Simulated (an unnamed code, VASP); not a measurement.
# InP in VASP and in the unnamed code

```xyz
2
Lattice="0.1270 2.9626 2.9626 2.9626 0.1270 2.9626 2.9626 2.9626 0.1270" Properties=species:S:1:pos:R:3 pbc="T T T"
In    0.0230    0.0230    0.0230
P     1.4900    1.4900    1.4900
```

Change from the starting cell: epitaxial_111 strain -4.0%.

Alike in both runs: task single point; functional r2SCAN; k mesh 8 × 8 × 8; no spin polarisation.

|  | VASP | unnamed code |
| --- | --- | --- |
| version | VASP 6.6.1 | unnamed code |
| potentials or method | VASP PAW PBE potentials, release 64 (In_d, P) | plane waves, PAW |
| plane-wave cutoff (eV) | 520 | 500 |
| occupations | gaussian, width 0.01 eV | fixed |
| valence electrons in the cell | 18 | 18 |

|  | VASP | unnamed code | unnamed code less VASP |
| --- | --- | --- | --- |
| gap on the k mesh at the Fermi level (eV) | 1.02 | 1.02 | -0.001 |
| pressure (GPa) | 4.2 | 4.3 | +0.14 |
| traceless stress, the component that is largest in VASP (GPa) | -2.18 | -2.16 | +0.019 |

VASP's potentials were made for PBE, not for r2SCAN.

Cost of the runs:

|  | VASP | unnamed code |
| --- | --- | --- |
| wall time | not given | 4.9 s |
| run on | 1 core | 2 threads |
| processor | Intel Xeon 8259CL | AMD EPYC 7R13 (Zen 3) |
| launch command | `mpirun -np 1 vasp_std > vasp.out` | `dft run input.yaml --threads 2 --pin off --max-ram 29491MiB --backend cpu --events-out ev --progress --plain --runs-dir out` |

Each time is that of a single run on a shared host, so it is rough. A run may also have computed things that aren't shown. The unnamed code was a development build. These times show the scale of the cost.
